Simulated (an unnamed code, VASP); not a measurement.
TiN in VASP and in the unnamed code

The input POSCAR:

```
TiN
1.0
    0.0000000000      2.1577534987      2.1577534987
    2.1577534987      0.0000000000      2.1577534987
    2.1577534987      2.1577534987      0.0000000000
Ti N
1 1
Direct
    0.0000000000      0.0000000000      0.0000000000
    0.5000000000      0.5000000000      0.5000000000
```

INCAR.step1

```
PREC = Accurate
ENCUT = 1460
ISMEAR = 0
SIGMA = 0.1
LREAL = F
LASPH = T
NELM = 120
NBANDS = 16
GGA = PE
ALGO = Normal
EDIFF = 1E-5
LWAVE = T
LCHARG = F
GGA_COMPAT = F
```

Contents of INCAR.step2:

```
PREC = Accurate
ENCUT = 1460
EDIFF = 1E-6
ISMEAR = 0
SIGMA = 0.1
LREAL = F
LASPH = T
NELM = 120
ALGO = Normal
ISIF = 2
LWAVE = F
LCHARG = F
METAGGA = R2SCAN
LMIXTAU = T
NBANDS = 16
ISTART = 1
GGA_COMPAT = F
```

KPOINTS

```
regular mesh
0
Gamma
  18 18 18
```

Input for the unnamed code:

```yaml
crystal:
  lattice:
    - [0.0, 2.1577534987, 2.1577534987]
    - [2.1577534987, 0.0, 2.1577534987]
    - [2.1577534987, 2.1577534987, 0.0]
  atoms:
    - { symbol: Ti, position: [0.0, 0.0, 0.0] }
    - { symbol: "N", position: [0.5, 0.5, 0.5] }
basis:
  ecutwfc: 500
kpoints:
  mp_grid: { grid: [18, 18, 18] }
hamiltonian:
  xc: r2scan
scf:
  occupations: { method: gaussian, width: 0.1 }
output:
  forces: true
  stress: true
  eigenvalues: true
  write_density: true
  write_potential: true
  elf: true
  volumetric_format: npy
```

Alike in both runs: task single point; functional r2SCAN; k mesh 18 × 18 × 18; occupations gaussian, width 0.1 eV; no spin polarisation.

```csv
,VASP,unnamed code
version,VASP 6.6.1,unnamed code
potentials or method,"VASP PAW PBE potentials, release 64 (Ti_sv, N_h)","scalar-relativistic, plane waves, PAW"
plane-wave cutoff (eV),1460,500
valence electrons in the cell,17,17
```

```tsv
	VASP	unnamed code	unnamed code less VASP
gap on the k mesh at the Fermi level (eV)	none	none	-
pressure (GPa)	-14.0	-15.2	-1.22
```

VASP's potentials were made for PBE, not for r2SCAN. A gap of «none» marks a metal or a gap that the smearing closes.

How long it took:

|  | VASP | unnamed code |
| --- | --- | --- |
| wall time | not given | 7 s |
| run on | 1 core | 1 thread |
| processor | Intel Xeon Platinum 8488C (Sapphire Rapids) | Arm Neoverse V2 |
| launch command | `mpirun -np 1 vasp_std > vasp.out` | `dft run input.yaml --threads 1 --pin off --max-ram 2560MiB --backend cpu --events-out ev --progress --plain --runs-dir out` |

Each run was timed once on a host shared with other jobs, which can slow it. A run may also have computed things that aren't shown. The unnamed code was a development build.
